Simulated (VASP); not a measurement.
I:

```
CELL_PARAMETERS angstrom
0.00000 2.57128 2.57128
2.57128 0.00000 2.57128
2.57128 2.57128 0.00000
ATOMIC_POSITIONS crystal
I 0.00000 0.00000 0.00000
```

```yaml
Program: VASP 6.6.1
Task: relaxation of cell and atoms
Functional: LDA
Potentials_or_basis: VASP PAW LDA potentials, release 64 (I)
Cutoff: 500 eV
k_mesh: 13 × 13 × 13
Occupations: fermi-dirac, width 0.1 eV
Spin: no spin polarisation
```

At the start: pressure -2.7 GPa; volume 34.00 Å³/atom.

How do energy, volume and symmetry change on relaxing?

Over 3 steps the energy falls by 27.3 meV/atom and the volume is 31.05 Å³/atom (-8.7 %); space group Fm-3m (No. 225, to 0.1 Å) before and after.

Step by step:
| step | energy change (eV) | largest force (eV/Å) | pressure (GPa) | volume (Å³) |
| --- | --- | --- | --- | --- |
| 1 | 0.0000 | 0.0000 | -2.69 | 34.00 |
| 2 | -0.0272 | 0.0000 | -0.26 | 31.26 |
| 3 | -0.0273 | 0.0000 | -0.01 | 31.05 |

Final structure:
```cif
data_structure
_symmetry_space_group_name_H-M 'P 1'
_symmetry_Int_Tables_number 1
_cell_length_a 3.5280
_cell_length_b 3.5280
_cell_length_c 3.5280
_cell_angle_alpha 60.000
_cell_angle_beta 60.000
_cell_angle_gamma 60.000
_cell_volume 31.05
loop_
_atom_site_label
_atom_site_type_symbol
_atom_site_fract_x
_atom_site_fract_y
_atom_site_fract_z
_atom_site_occupancy
I1 I 0.00000 0.00000 0.00000 1
```

Caveat: an odd number of electrons without spin polarisation forces a metal; a magnetic or distorted state may lie lower.

Timing: the LDA cell relaxation behind this took 89 s (wall time) on one MPI rank of Intel Xeon (Emerald Rapids). Command: `mpirun -np 1 vasp_std > vasp.out`. The host was shared, so the time is rough.
